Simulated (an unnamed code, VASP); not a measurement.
One calculation of Al4CoNi3, two programs

```
Al Ni Co
1.0
     4.08313    0.00000    0.00000
     0.00000    4.08313    0.00000
     0.00000    0.00000    5.76708
Al Ni Co
4 3 1
Direct
  0.00000 0.50000 0.74866
  0.00000 0.50000 0.25134
  0.50000 0.00000 0.74866
  0.50000 0.00000 0.25134
  0.00000 0.00000 0.00000
  0.00000 0.00000 0.50000
  0.50000 0.50000 0.00000
  0.50000 0.50000 0.50000
```

Alike in both runs: functional PBE; k mesh 10 × 10 × 8; occupations gaussian, width 0.1 eV; collinear spin.

The unnamed code relaxed the structure, and its values are those at the end. VASP's run is a single point on that final structure, the one shown.

```csv
,VASP,unnamed code
version,VASP 6.6.1,unnamed code
potentials or method,"VASP PAW PBE potentials, release 64 (Al, Ni, Co)","scalar-relativistic, plane waves, PAW"
plane-wave cutoff (eV),520,420
valence electrons in the cell,51,83
```

```tsv
	VASP	unnamed code	unnamed code less VASP
gap on the k mesh at the Fermi level (eV)	none	none	-
pressure (GPa)	0.0	0.0	+0.02
rms of the force components (eV/Å)	0.003	0.001	-0.0026
net moment per atom (μB)	0.10	0.10	+0.007
size of the moment on the site where the two differ most (μB)	0.56	0.60	+0.037
```

Site moments also hang on the region over which each program counts them. A gap of «none» marks a metal or a gap that the smearing closes. VASP's potentials hold 51 valence electrons a cell and the unnamed code's 83, so a difference there can come from the potentials and not from the codes.

Cost of the runs:

|  | unnamed code | VASP |
| --- | --- | --- |
| wall time | 18 s | not given |
| run on | 4 threads | 4 cores (one MPI rank each) |
| processor | AMD EPYC 9R45 (Zen 5) | Intel Xeon Platinum 8488C (Sapphire Rapids) |
| launch command | `dft run input.yaml --threads 4 --pin off --max-ram 8192MiB --backend cpu --events-out ev --progress --plain --runs-dir out` | `mpirun -np 4 vasp_std > vasp.out` |

Each run was timed once on a shared host, so it is rough. The unnamed code's time covers its whole relaxation, of 2 steps. The unnamed code was a development build. These times show the scale of the cost.
